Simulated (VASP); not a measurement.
# Sn (C2/m) in VASP: single point with LDA

Aim: the single point of Sn with LDA.

Everything below comes from runs of VASP 6.6.1. Logs are shortened: lines on timing, memory, paths and dates and some standing lists are left out, and cuts for length are marked.

## 1. The cell of the first run

Symmetry: C2/m, No. 12, monoclinic system. Conventional cell: a = 5.657 Å, b = 3.551 Å, c = 3.454 Å, α = 90.00°, β = 124.34°, γ = 90.00°. Sn (site symmetry 2/m) has 12 Sn at 3.34 to 3.55 Å within 4.4 Å.

## 2. Single point, LDA (strain +0.0562 x Voigt [0, 0, 0, 0, 1, 0])

Contents of INCAR:

```
SYSTEM = Sn
PREC = Accurate
ENCUT = 520
EDIFF = 1E-7
ISMEAR = 0
SIGMA = 0.15
LREAL = .False.
LASPH = .True.
NELM = 60
ALGO = Fast
ISIF = 2
LWAVE = .False.
LCHARG = .False.
GGA = CA
NBANDS = 13
```

Contents of KPOINTS:

```
Automatic mesh
0
Gamma
  20 20 20
  0 0 0
```

Contents of POSCAR:

```
Sn
1.0
   -1.6608315898      1.7755470000      2.2898262541
    1.7922464102     -1.7755470000      2.3868577459
    1.6608315898      1.7755470000     -2.2898262541
Sn
1
Direct
    0.0000000000      0.0000000000      0.0000000000
```

Potentials or basis: VASP PAW LDA potentials, release 64 (Sn_d).

Started as:

```
> cat potpaw_LDA.64/Sn_d/POTCAR > POTCAR
> mpirun -np 1 vasp_std > vasp.out
```

OUTCAR:

```text
SYSTEM = Sn
   PREC = Accurate
   ENCUT = 520
   EDIFF = 1E-7
   ISMEAR = 0
   LREAL = .False.
   LASPH = .True.
   NELM = 60
   ISIF = 2
   GGA = CA

 ion  position               nearest neighbor table
   1  0.000  0.000  0.000-

  LATTYP: Found a base centered monoclinic cell.
 ALAT       =     5.6574431835
 B/A-ratio  =     0.6276853138
 C/A-ratio  =     0.6106010987
 COS(beta)  =    -0.5641621107

  Lattice vectors:

 A1 = (  -1.6608315898,   1.7755470000,   2.2898262541)
 A2 = (  -1.6608315898,  -1.7755470000,   2.2898262541)
 A3 = (   3.4530780000,   0.0000000000,   0.0970314918)

Analysis of symmetry for initial positions (statically):
=====================================================================
 Subroutine PRICEL returns:
 Original cell was already a primitive cell.

 Routine SETGRP: Setting up the symmetry group for a
 base centered monoclinic supercell.

 Subroutine GETGRP returns: Found  4 space group operations
 (whereof  4 operations were pure point group operations)
 out of a pool of  4 trial point group operations.

The static configuration has the point symmetry C_2h.

Analysis of symmetry for dynamics (positions and initial velocities):
=====================================================================
 Subroutine PRICEL returns:
 Original cell was already a primitive cell.

 Routine SETGRP: Setting up the symmetry group for a
 base centered monoclinic supercell.

 Subroutine GETGRP returns: Found  4 space group operations
 (whereof  4 operations were pure point group operations)
 out of a pool of  4 trial point group operations.

The dynamic configuration has the point symmetry C_2h.

 Subroutine INISYM returns: Found  4 space group operations
 (whereof  4 operations are pure point group operations),
 and found     1 'primitive' translations

----------------------------------------------------------------------------------------

                                     Primitive cell

  volume of cell :      28.6506

  direct lattice vectors                    reciprocal lattice vectors
    -1.660831590  1.775547000  2.289826254    -0.006013279  0.281603359  0.213995693
     1.792246410 -1.775547000  2.386857746     0.283812272  0.000000000  0.205851595
     1.660831590  1.775547000 -2.289826254     0.289825551  0.281603359 -0.008144098

  length of vectors
     3.339795352  3.473010833  3.339795352     0.353738276  0.350605597  0.404185141

  position of ions in fractional coordinates (direct lattice)
     0.000000000  0.000000000  0.000000000

  ion indices of the primitive-cell ions
   primitive index   ion index
                 1           1

----------------------------------------------------------------------------------------

 KPOINTS: Automatic mesh

Automatic generation of k-mesh.
 Grid dimensions read from file:
 generate k-points for:   20   20   20

 Generating k-lattice:

  Cartesian coordinates                     Fractional coordinates (reciprocal lattice)
    -0.000300664  0.014080168  0.010699785     0.050000000  0.000000000  0.000000000
     0.014190614  0.000000000  0.010292580     0.000000000  0.050000000 -0.000000000
     0.014491278  0.014080168 -0.000407205    -0.000000000  0.000000000  0.050000000

  Length of vectors
     0.017686914  0.017530280  0.020209257

  Shift w.r.t. Gamma in fractional coordinates (k-lattice)
     0.000000000  0.000000000  0.000000000

 Subroutine IBZKPT returns following result:
 ===========================================

 Found   2112 irreducible k-points:

 Following reciprocal coordinates:
            Coordinates               Weight
  0.000000  0.000000  0.000000      1.000000
  0.050000  0.000000  0.000000      4.000000
  0.100000  0.000000  0.000000      4.000000
  0.150000  0.000000  0.000000      4.000000
  0.200000  0.000000  0.000000      4.000000
  0.250000  0.000000  0.000000      4.000000
[... 16 lines left out ...]
 -0.450000  0.050000 -0.000000      4.000000
 -0.400000  0.050000 -0.000000      4.000000
 [... further k-points ...]
   k-points           NKPTS =   2112   k-points in BZ     NKDIM =   2112   number of bands    NBANDS=     13
   number of dos      NEDOS =    301   number of ions     NIONS =      1
   total plane-waves  NPLWV =  21952
   dimension x,y,z NGX =    28 NGY =   28 NGZ =   28
   dimension x,y,z NGXF=    56 NGYF=   56 NGZF=   56
   ions per type =               1
   NGX,Y,Z   is equivalent  to a cutoff of  13.94, 13.40, 13.94 a.u.
   NGXF,Y,Z  is equivalent  to a cutoff of  27.88, 26.81, 27.88 a.u.
 SYSTEM =  Sn
   PREC   = accura    normal or accurate (medium, high low for compatibility)
   ISTART =      0    job   : 0-new  1-cont  2-samecut
   ICHARG =      2    charge: 1-file 2-atom 10-const
   ISPIN  =      1    spin polarized calculation?
   LNONCOLLINEAR =      F non collinear calculations
   LSORBIT =      F    spin-orbit coupling
   LASPH  =      T    aspherical Exc in radial PAW
   ENCUT  =  520.0 eV  38.22 Ry    6.18 a.u.   6.21  6.46  6.21*2*pi/ulx,y,z
   NELM   =     60;   NELMIN=  2; NELMDL= -5     # of ELM steps
   EDIFF  = 0.1E-06   stopping-criterion for ELM
   LREAL  =      F    real-space projection
   EDIFFG = 0.1E-05   stopping-criterion for IOM
   NSW    =      0    number of steps for IOM
   IBRION =     -1    ionic relax: 0-MD 1-quasi-New 2-CG
   NFREE  =      0    steps in history (QN), initial steepest desc. (CG)
   ISIF   =      2    stress and relaxation
   ISYM   =      2    0-nonsym 1-usesym 2-fastsym
   POTIM  = 0.5000    time-step for ionic-motion
   TEBEG  =    0.0;   TEEND  =   0.0 temperature during run
   PSTRESS=    0.0 pullay stress
   NELECT =      14.0000    total number of electrons
   NUPDOWN=      -1.0000    fix difference up-down
   EMIN   =  10.00;   EMAX   =-10.00  energy-range for DOS
   EFERMI =   0.00;   METHOD = LEGACY
   ISMEAR =     0;   SIGMA  =   0.15  broadening in eV -4-tet -1-fermi 0-gaus
   EFERMI_NEDOS =   21; number of points for ismear=-14 and -15
   IALGO  =     68    algorithm
   IMIX   =      4    mixing-type and parameters
     AMIX     =   0.40;   BMIX     =  1.00
     AMIX_MAG =   1.60;   BMIX_MAG =  1.00
  volume/ion in A,a.u.               =      28.65       193.34
  Fermi-wavevector in a.u.,A,eV,Ry     =   1.289455  2.436717 22.622343  1.662695
  Thomas-Fermi vector in A             =   2.421347
   LORBIT       =      0    0 simple, 1 ext, 2 COOP (PROOUT), +10 PAW based schemes
   GGA     = CA    functional components
   LHFCALC =     F    Hartree Fock is set to
   AEXX    =    0.0000 exact exchange contribution
   IVDW    =     0    specifies the selected vdW correction
   LEPSILON=     F    determine dielectric tensor
   LRPA    =     F    only Hartree local field effects (RPA)
 non-spin polarized calculation
 RMM-DIIS sequential band-by-band and
 Gauss-broadening in eV      SIGMA  =   0.15
  energy-cutoff  :      520.00
  volume of cell :       28.65
 maximum number of plane-waves:       791
 NGX is ok and might be reduce to    28

 number of electron      13.9999999 magnetization

 Free energy of the ion-electron system (eV)
  ---------------------------------------------------
  ext. energy  EPLUGINS =         0.00000000
  ---------------------------------------------------
  free energy    TOTEN  =        -4.39651364 eV

  energy without entropy =       -4.39040911  energy(sigma->0) =       -4.39346137

 E-fermi :   7.2597     XC(G=0): -10.3543

 val. band max:        7.2574971449   @ k =   0.2000   0.3000   0.1000
 cond. band min:       7.2618706020   @ k =   0.5000  -0.4500   0.1000
 fundamental gap:      0.0043734571
 Fermi energy:         7.2596722092

 k-point     1 :       0.0000    0.0000    0.0000
  band No.  band energies     occupation
      1     -14.2179      2.00000
      2     -14.2072      2.00000
      3     -14.1674      2.00000
      4     -14.1430      2.00000
      5     -14.1095      2.00000
      6      -3.5464      2.00000
      7      13.8887      0.00000
      8      14.1738      0.00000
      9      14.9748      0.00000
     10      18.1704      0.00000
     11      18.3418      0.00000
     12      18.4480      0.00000
     13      19.3041      0.00000

 k-point     2 :       0.0500    0.0000    0.0000
  band No.  band energies     occupation
      1     -14.2165      2.00000
      2     -14.2054      2.00000
      3     -14.1668      2.00000
      4     -14.1427      2.00000
      5     -14.1098      2.00000
      6      -3.4983      2.00000
      7      13.5769      0.00000
      8      13.9410      0.00000
      9      14.7970      0.00000
     10      17.7712      0.00000
     11      18.4778      0.00000
     12      18.9565      0.00000
     13      19.8302      0.00000

 k-point     3 :       0.1000    0.0000    0.0000
  band No.  band energies     occupation
      1     -14.2130      2.00000
      2     -14.2006      2.00000
      3     -14.1653      2.00000
      4     -14.1413      2.00000
      5     -14.1105      2.00000
      6      -3.3538      2.00000
      7      12.3867      0.00000
      8      13.7534      0.00000
      9      14.5432      0.00000
     10      17.4745      0.00000
     11      18.7971      0.00000
     12      19.3483      0.00000
     13      20.7440      0.00000
[... 305 lines left out ...]
 k-point    23 :      -0.4500    0.0500   -0.0000
  band No.  band energies     occupation
      1     -14.2117      2.00000
      2     -14.1913      2.00000
      3     -14.1632      2.00000
      4     -14.0858      2.00000
      5     -14.0515      2.00000
      6      -0.1106      2.00000
      7       3.5860      2.00000
      8      12.1227      0.00000
      9      13.0190      0.00000
     10      16.6568      0.00000
     11      17.2392      0.00000
     12      18.5520      0.00000
     13      19.2264      0.00000

 k-point    24 :      -0.4000    0.0500   -0.0000
  band No.  band energies     occupation
      1     -14.2110      2.00000
      2     -14.1896      2.00000
      3     -14.1617      2.00000
      4     -14.0925      2.00000
      5     -14.0608      2.00000
      6      -0.7558      2.00000
      7       4.5882      2.00000
      8      12.3901      0.00000
      9      13.0163      0.00000
     10      16.6923      0.00000
     11      17.1675      0.00000
     12      18.7615      0.00000
     13      19.6590      0.00000

 [... further k-points ...]

------------------------ aborting loop because EDIFF is reached ----------------------------------------

  FORCE on cell =-STRESS in cart. coord.  units (eV):
  Direction    XX          YY          ZZ          XY          YZ          ZX
  --------------------------------------------------------------------------------------
  -------------------------------------------------------------------------------------
  Total       -0.8152853     -0.8719270     -0.8214518      0.0000000     -0.0000000     -0.1080549
  in kB      -45.5917924    -48.7592691    -45.9366289      0.0000000     -0.0000000     -6.0425703
  external PRESSURE =     -46.7625635 kB  Pullay stress =       0.0000000 kB

 VOLUME and BASIS-vectors are now :
 -----------------------------------------------------------------------------
  energy-cutoff  :      520.00
  volume of cell :       28.65
      direct lattice vectors                 reciprocal lattice vectors
    -1.660831590  1.775547000  2.289826254    -0.006013279  0.281603359  0.213995693
     1.792246410 -1.775547000  2.386857746     0.283812272  0.000000000  0.205851595
     1.660831590  1.775547000 -2.289826254     0.289825551  0.281603359 -0.008144098

 POSITION                                       TOTAL-FORCE (eV/Angst)
 -----------------------------------------------------------------------------------
      0.00000      0.00000      0.00000         0.000000      0.000000     -0.000000
 -----------------------------------------------------------------------------------
    total drift:                                0.000000      0.000000      0.000000

  FREE ENERGIE OF THE ION-ELECTRON SYSTEM (eV)
  ---------------------------------------------------
  free  energy   TOTEN  =        -4.3965136430 eV

  energy  without entropy=       -4.3904091062  energy(sigma->0) =       -4.39346137
```

It took 24 min on 1 thread of AMD EPYC 7R43 (Zen 3), shared host; peak memory 0.7 GiB.

What came out:

```yaml
Free_energy: -4.3965 eV
Pressure: -4.7 GPa
Band_gap_on_the_k_mesh: zero (bands 7 and 8 overlap by 8.59 eV)
```

Levels at points of the mesh, in eV from the Fermi level:
```tsv
k point	band 3	band 4	band 5	band 6	band 7	band 8	band 9	band 10	band 11	band 12
(0.00, 0.00, 0.00)	-21.43	-21.40	-21.37	-10.81	6.63	6.91	7.72	10.91	11.08	11.19
(0.50, 0.00, 0.00)	-21.43	-21.34	-21.31	-6.91	-4.39	5.06	5.99	9.47	10.25	10.55
(0.00, 0.50, 0.00)	-21.42	-21.33	-21.32	-7.05	-4.41	5.09	6.01	9.64	9.88	10.57
(0.50, 0.50, 0.00)	-21.33	-21.32	-21.29	-5.31	-3.57	1.69	2.75	5.30	6.34	19.08
(0.50, 0.00, 0.50)	-21.44	-21.32	-21.30	-6.27	-4.22	4.37	5.17	8.85	9.57	9.77
(0.50, 0.50, 0.50)	-21.34	-21.30	-21.29	-4.54	-3.08	1.16	1.84	4.70	5.57	18.89
```

Caveat: the cell differs from its parent crystal (strain +0.0562 x Voigt [0, 0, 0, 0, 1, 0]); the cell stands under tension; spin-orbit coupling is left out, which moves the levels of the heavy elements.
